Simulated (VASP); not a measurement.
Write the native input for VASP 6.6.1 that does the following.

```
Task                      : relaxation of the atoms
Functional                : PBE
Potentials or basis       : VASP PAW PBE potentials, release 64 (Si)
Cutoff                    : 520 eV
k mesh                    : 4 × 5 × 1
Occupations               : gaussian, width 0.1 eV
Spin                      : no spin polarisation
Dipole correction         : yes
Atoms held fixed (from 0) : [0, 1, 2, 3, 4, 5, 6, 7]
Further INCAR settings    : LREAL = Auto; ALGO = Normal; EDIFF = 1e-06; IBRION = 2; EDIFFG = -0.04; NSW = 60
```

The structure of Si lies in POSCAR:

```
Si
1.0
    7.6805090000      0.0000000000      0.0000000000
    0.0000000000      5.4309400000      0.0000000000
    0.0000000000      0.0000000000     23.7603818893
Si
15
Selective dynamics
Direct
    0.2500000000      0.0000000000      0.3787817907  F F F
    0.7500000000      0.0000000000      0.3787817907  F F F
    0.0000000000      0.2500000000      0.3787817907  F F F
    0.5000000000      0.2500000000      0.3787817907  F F F
    0.0000000000      0.5000000000      0.4595939302  F F F
    0.5000000000      0.5000000000      0.4595939302  F F F
    0.2500000000      0.7500000000      0.4595939302  F F F
    0.7500000000      0.7500000000      0.4595939302  F F F
    0.2500000000      0.0000000000      0.5404060698  T T T
    0.7500000000      0.0000000000      0.5404060698  T T T
    0.0000000000      0.2500000000      0.5404060698  T T T
    0.5000000000      0.2500000000      0.5404060698  T T T
    0.5000000000      0.5000000000      0.6212182093  T T T
    0.2500000000      0.7500000000      0.6212182093  T T T
    0.7500000000      0.7500000000      0.6212182093  T T T
```

This cell differs from its parent crystal: atoms taken out.

One way to write it, as run:

INCAR

```
SYSTEM = Si
PREC = Accurate
ENCUT = 520
EDIFF = 1E-6
ISMEAR = 0
SIGMA = 0.1
LREAL = Auto
LASPH = .TRUE.
NELM = 100
ALGO = Normal
ISIF = 2
LWAVE = .FALSE.
LCHARG = .FALSE.
LDIPOL = .TRUE.
IDIPOL = 3
DIPOL = 0.5 0.5 0.492
GGA = PE
IBRION = 2
NSW = 60
EDIFFG = -0.04
KPAR = 2
```

KPOINTS

```
regular mesh
0
G
  4 5 1
  0 0 0
```

Potentials or basis: VASP PAW PBE potentials, release 64 (Si).

Launch:

```bash
$ cat potpaw_PBE.64/Si/POTCAR > POTCAR
$ mpirun -np 2 vasp_std > vasp.out
```

Results of the run:

```json
{
 "Energy gained by relaxing": "92.2 meV/atom",
 "Ionic steps": "26",
 "Band gap on the k mesh": "zero (bands 30 and 31 overlap by 0.48 eV)"
}
```

Caveat: the cell differs from its parent crystal (atoms taken out).

It took 71 min on 2 MPI ranks on Intel(R) Xeon(R) 6975P-C (Granite Rapids) (shared host), peak memory 1 GiB a rank.
